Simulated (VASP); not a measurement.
Write the native input for VASP 6.6.1 that does the following.

```
Task                   : single point
Functional             : PBE
Potentials or basis    : VASP PAW PBE potentials, release 64 (Au, Cl, F)
Cutoff                 : 600 eV
k mesh                 : 4 × 4 × 3
Occupations            : gaussian, width 0.15 eV
Spin                   : no spin polarisation
Dipole correction      : no
Further INCAR settings : ALGO = Normal; EDIFF = 1e-06; NBANDS = 24
```

The structure of AuCl2F lies in POSCAR:

```
AuCl2F
1.0
    5.0212985517      0.0000000000      0.0000000000
   -2.5106492759      4.3485721058      0.0000000000
    0.0000000000      0.0000000000      4.0834511966
Au Cl F
1 2 1
Direct
    0.0000000000      0.0000000000      0.0000000000
    0.3333333333      0.6666666667      0.5000000000
    0.6666666667      0.3333333333      0.5000000000
    0.0000000000      0.0000000000      0.5000000000
```

The cell was generated, and may not be a known phase.

One way to write it, as run:

INCAR

```
PREC     = Accurate       # precision mode
ENCUT    = 600            # plane-wave cutoff, eV
EDIFF    = 1E-6           # SCF threshold, eV
ISMEAR   = 0              # smearing method
SIGMA    = 0.15           # smearing width, eV
LREAL    = F              # projectors in reciprocal space
LASPH    = T              # aspherical terms in the spheres
NELM     = 120            # most SCF steps
ALGO     = Normal         # electronic algorithm
ISIF     = 2              # what is computed and relaxed
LWAVE    = F              # write WAVECAR
LCHARG   = F              # write CHGCAR
GGA      = PE             # functional
NBANDS   = 24             # bands
GGA_COMPAT= F
```

KPOINTS

```
Automatic mesh
0
Gamma
  4 4 3
```

Potentials or basis: VASP PAW PBE potentials, release 64 (Au, Cl, F).

Command:

```console
$ cat potpaw_PBE.64/Au/POTCAR potpaw_PBE.64/Cl/POTCAR potpaw_PBE.64/F/POTCAR > POTCAR
$ mpirun -np 1 vasp_std > vasp.out
```

Results of the run:

```
Pressure               : 0.5 GPa
Band gap on the k mesh : zero (bands 16 and 17 overlap by 0.05 eV)
```

Caveat: the k points lie up to 0.51 Å⁻¹ apart; spin-orbit coupling is left out, which moves the levels of the heavy elements.

Wall time 33 s on 1 thread of Intel Xeon 8481C, with other jobs on the host, peak memory 0.24 GiB.
